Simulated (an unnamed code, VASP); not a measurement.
# One calculation of Na, two programs

The input INCAR:

```
SYSTEM = Na
ALGO = Fast
EDIFF = 1E-6
ENCUT = 520
GGA = CA
ISIF = 2
ISMEAR = 0
LASPH = .True.
LCHARG = .False.
LREAL = .False.
LWAVE = .False.
NBANDS = 10
NELM = 60
PREC = Accurate
SIGMA = 0.15
```

Contents of KPOINTS:

```
k-points
0
Gamma
  18 18 18
  0 0 0
```

Contents of POSCAR:

```
Na
1.0
   -1.9591200203      1.6794910170      2.4149777552
    1.6794910170     -1.9591200203      2.4149777552
    1.7599920530      1.7599920530     -2.6141057224
Na
1
Direct
    0.0000000000      0.0000000000      0.0000000000
```

Input for the unnamed code:

```yaml
crystal:
  lattice:
    - [-1.9591200203, 1.679491017, 2.4149777552]
    - [1.679491017, -1.9591200203, 2.4149777552]
    - [1.759992053, 1.759992053, -2.6141057224]
  atoms:
    - { symbol: Na, position: [0.0, 0.0, 0.0] }
basis:
  ecutwfc: 520.0
kpoints:
  mp_grid: { grid: [18, 18, 18] }
hamiltonian:
  xc: lda
  pseudopotentials: { kind: paw }
scf:
  occupations: { method: gaussian, width: 0.15 }
output:
  forces: true
  stress: true
  eigenvalues: true
```

Change from the starting cell: equal engineering shear yz, xz and xy -0.1100, equal normal strain along x, y and z -0.0500.

Alike in both runs: task single point; functional LDA; k mesh 18 × 18 × 18; occupations gaussian, width 0.15 eV; no spin polarisation.

|  | VASP | unnamed code |
| --- | --- | --- |
| version | VASP 6.6.1 | unnamed code |
| potentials or method | VASP PAW LDA potentials, release 64 (Na_pv) | scalar-relativistic, plane waves, PAW |
| plane-wave cutoff (eV) | 520 | 520 |
| valence electrons in the cell | 7 | 9 |

```tsv
	VASP	unnamed code	unnamed code less VASP
gap on the k mesh at the Fermi level (eV)	none	none	-
pressure (GPa)	2.0	2.2	+0.18
traceless stress, the component that is largest in VASP (GPa)	1.38	1.38	-0.006
```

LDA's correlation is that of Perdew and Zunger in VASP and of Perdew and Wang (1992) in the unnamed code. A gap of «none» marks a metal or a gap that the smearing closes. VASP's potentials hold 7 valence electrons a cell and the unnamed code's 9, so a difference there can come from the potentials and not from the codes.

How long it took:

- unnamed code: 43 s of wall time on 1 thread of an Arm Neoverse N1, started by `dft run input.yaml --threads 1 --pin off --max-ram 2048MiB --backend cpu --events-out ev --progress --plain --runs-dir out`.

Each time is that of a single run on a host shared with other jobs, which can slow it. A time includes anything else that the run computed. The unnamed code was a development build. These times show the scale of the cost.
